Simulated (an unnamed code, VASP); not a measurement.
**Ta2N in VASP and in the unnamed code**

```
Ta N
1.0
     3.06763    0.00000    0.00000
    -1.53381    2.65664    0.00000
     0.00000    0.00000    4.77716
Ta N
2 1
Direct
  0.66667 0.33333 0.74797
  0.33333 0.66667 0.25203
  0.00000 0.00000 0.00000
```

Alike in both runs: functional LDA; k mesh 9 × 9 × 4; occupations gaussian, width 0.1 eV; no spin polarisation.

The unnamed code relaxed the structure, and its values are those at the end. VASP's run is a single point on that final structure, the one shown.

|  | VASP | unnamed code |
| --- | --- | --- |
| version | VASP 6.6.1 | unnamed code |
| potentials or method | VASP PAW LDA potentials, release 64 (Ta_pv, N) | scalar-relativistic, plane waves, PAW |
| plane-wave cutoff (eV) | 520 | 420 |
| valence electrons in the cell | 27 | 31 |

The unnamed code gave:

| Item | Value |
| --- | --- |
| gap on the k mesh at the Fermi level (eV) | none |
| pressure (GPa) | -0.1 |
| rms of the force components (eV/Å) | 0.013 |

Q: What did VASP give for the same quantities?

A: gap on the k mesh at the Fermi level (eV): none; pressure (GPa): 1.5; rms of the force components (eV/Å): 0.010.

The unnamed code warns that its potentials were made for another functional, while VASP's fit it. LDA's correlation is that of Perdew and Zunger in VASP and of Perdew and Wang (1992) in the unnamed code. A gap of «none» marks a metal or a gap that the smearing closes. VASP's potentials hold 27 valence electrons a cell and the unnamed code's 31, so a difference there can come from the potentials and not from the codes.

Spin-orbit coupling is off throughout.

Run times:

- unnamed code: 3.2 s of wall time on 4 threads of an Arm Neoverse V2, started by `dft run input.yaml --threads 4 --pin off --max-ram 10240MiB --backend cpu --events-out ev --progress --plain --runs-dir out`.

Each time is that of a single run on a shared host, so it is rough. The unnamed code's time covers its whole relaxation, of 6 steps. The unnamed code was a development build.
